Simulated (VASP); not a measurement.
## ScIn4: single point with PBE

ScIn4:

```
Sc In
1.0
     5.68548    0.00000    0.00000
     0.00000    5.68548    0.00000
     0.00000    0.00000    5.68548
Sc In
1 4
Direct
  0.50000 0.50000 0.50000
  0.50000 0.00000 0.00000
  0.00000 0.50000 0.00000
  0.00000 0.00000 0.50000
  0.00000 0.00000 0.00000
```

The cell was generated, and may not be a known phase.

- Program: VASP 6.6.1
- Task: single point
- Functional: PBE
- Potentials or basis: VASP PAW PBE potentials, release 64 (Sc_sv, In_d)
- Cutoff: 520 eV
- k mesh: 4 × 4 × 4
- Occupations: gaussian, width 0.1 eV
- Spin: no spin polarisation
- Dipole correction: no
- Further INCAR settings: ALGO = Normal; EDIFF = 1e-06; NBANDS = 40

```
Pressure               : -2.0 GPa
Band gap on the k mesh : zero (an odd number of electrons rules out a gap without spin polarisation)
```

Levels at points of the mesh, in eV from the Fermi level:
```tsv
k point	band 28	band 29	band 30	band 31	band 32	band 33	band 34	band 35
(0.00, 0.00, 0.00)	-2.57	-2.57	-2.57	-1.85	0.46	0.46	0.46	0.54
(0.50, 0.00, 0.00)	-2.20	-2.20	-1.86	-0.61	-0.33	0.46	0.46	0.48
(0.50, 0.50, 0.00)	-2.50	-2.39	-1.65	-0.20	-0.20	0.48	0.57	0.68
(0.50, 0.50, 0.50)	-5.40	-1.61	-1.61	-1.61	-0.27	0.63	0.63	0.69
```

Wall time 48 s on 1 thread of Intel(R) Xeon(R) 6975P-C (Granite Rapids), with other jobs on the host, peak memory 0.28 GiB.

Caveat: spin-orbit coupling is left out, which moves the levels of the heavy elements.
